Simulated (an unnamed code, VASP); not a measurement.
**TePb: VASP beside the unnamed code**

File INCAR:

```
SYSTEM = TePb
PREC     = Accurate       ! precision mode
ENCUT    = 500            ! plane-wave cutoff, eV
EDIFF    = 1E-6           ! SCF threshold, eV
ISMEAR   = 0              ! smearing method
SIGMA    = 0.02           ! smearing width, eV
LREAL    = .False.        ! projectors in reciprocal space
LASPH    = .True.         ! aspherical terms in the spheres
NELM     = 120            ! most SCF steps
ALGO     = Normal         ! electronic algorithm
ISIF     = 2              ! what is computed and relaxed
LWAVE    = .False.        ! write WAVECAR
LCHARG   = .False.        ! write CHGCAR
GGA      = PE             ! functional
IVDW     = 12             ! dispersion correction
NBANDS   = 17             ! bands
GGA_COMPAT= .False.
```

The input KPOINTS:

```
regular mesh
0
Gamma
  8 8 8
  0 0 0
```

Contents of POSCAR:

```
TePb
1.0
    0.0000000000      3.2021498065      3.2021498065
    3.2021498065      0.0000000000      3.2021498065
    3.2021498065      3.2021498065      0.0000000000
Te Pb
1 1
Direct
    0.5000000000      0.5000000000      0.5000000000
    0.0000000000      0.0000000000      0.0000000000
```

Input for the unnamed code:

```yaml
crystal:
  lattice:
    - [0.0, 3.2021498065, 3.2021498065]
    - [3.2021498065, 0.0, 3.2021498065]
    - [3.2021498065, 3.2021498065, 0.0]
  atoms:
    - { symbol: Te, position: [0.5, 0.5, 0.5] }
    - { symbol: Pb, position: [0.0, 0.0, 0.0] }
basis:
  ecutwfc: 420
kpoints:
  mp_grid: { grid: [8, 8, 8] }
hamiltonian:
  xc: pbe
  dispersion: d3bj
  pseudopotentials: { kind: paw }
scf:
  occupations: { method: gaussian, width: 0.02 }
output:
  forces: true
  stress: true
  eigenvalues: true
```

Alike in both runs: task single point; functional PBE; dispersion D3(BJ); k mesh 8 × 8 × 8; occupations gaussian, width 0.02 eV; no spin polarisation.

|  | VASP | unnamed code |
| --- | --- | --- |
| version | VASP 6.6.1 | unnamed code |
| potentials or method | VASP PAW PBE potentials, release 64 (Te, Pb_d) | scalar-relativistic, plane waves, PAW |
| plane-wave cutoff (eV) | 500 | 420 |
| valence electrons in the cell | 20 | 30 |

```csv
,VASP,unnamed code,unnamed code less VASP
gap on the k mesh at the Fermi level (eV),0.68,0.67,-0.005
least direct gap on the mesh (eV),0.68,0.67,-0.005
pressure (GPa),1.4,1.4,+0.06
```

VASP's potentials hold 20 valence electrons a cell and the unnamed code's 30, so a difference there can come from the potentials and not from the codes.

Spin-orbit coupling is off throughout.

Run times:

- unnamed code: 1.3 s of wall time on 4 threads of an Arm Neoverse V1, started by `dft run input.yaml --threads 4 --pin off --max-ram 10240MiB --backend cpu --events-out ev --progress --plain --runs-dir out`.

Each time is that of a single run on a host shared with other jobs, which can slow it. A run may also have computed things that aren't shown. The unnamed code was a development build. These times show the scale of the cost.
